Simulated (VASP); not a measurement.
Write the native input for VASP 6.6.1 that does the following.

```yaml
Task: relaxation of shape and atoms at fixed volume
Functional: PBE
Potentials_or_basis: VASP PAW PBE potentials, release 64 (Nd_3, Hf_pv), 4f in core
Cutoff: 500 eV
k_mesh: 10 × 10 × 4
Occupations: gaussian, width 0.1 eV
Spin: no spin polarisation
Dipole_correction: no
Further_INCAR_settings: ALGO = Normal; EDIFF = 1e-07; IBRION = 2; EDIFFG = -0.01; NSW = 50; ISIF = 4
```

The structure of NdHf lies in POSCAR:

```
NdHf
1.0
    3.2780058864      0.0000000000      0.0000000000
    0.0000000000      3.2780058864      0.0000000000
    0.0000000000      0.0000000000     10.1425135278
Nd Hf
2 2
Direct
    0.0000000000      0.5000000000      0.1502921724
    0.5000000000      0.0000000000      0.8497078276
    0.0000000000      0.5000000000      0.5996180370
    0.5000000000      0.0000000000      0.4003819630
```

The input as run:

INCAR

```
ALGO = Normal
EDIFF = 1E-7
EDIFFG = -0.01
ENCUT = 500
GGA = PE
GGA_COMPAT = F
IBRION = 2
ISIF = 4
ISMEAR = 0
LASPH = T
LCHARG = F
LMAXMIX = 6
LREAL = F
LWAVE = F
NELM = 200
NELMIN = 4
NSW = 50
PREC = Accurate
SIGMA = 0.1
```

KPOINTS

```
k-points
0
Gamma
  10 10 4
```

Potentials or basis: VASP PAW PBE potentials, release 64 (Nd_3, Hf_pv), 4f in core.

Command:

```console
$ cat potpaw_PBE.64/Nd_3/POTCAR potpaw_PBE.64/Hf_pv/POTCAR > POTCAR
$ mpirun -np 1 vasp_std > vasp.out
```

It gave:

The energy gained by relaxing is 0.6 meV/atom. The ionic steps are 6. The pressure after relaxing is 1.9 GPa and the largest force after relaxing is 0.005 eV/Å. The band gap on the k mesh is zero (bands 21 and 22 overlap by 1.55 eV).

Caveat: spin-orbit coupling is left out, which moves the levels of the heavy elements; the 4f electrons are frozen in the core, so they carry no moment and show no levels.

Run time: 5.8 min on 1 thread of Intel(R) Xeon(R) Platinum 8559C (Emerald Rapids) (shared host), peak memory 0.3 GiB.
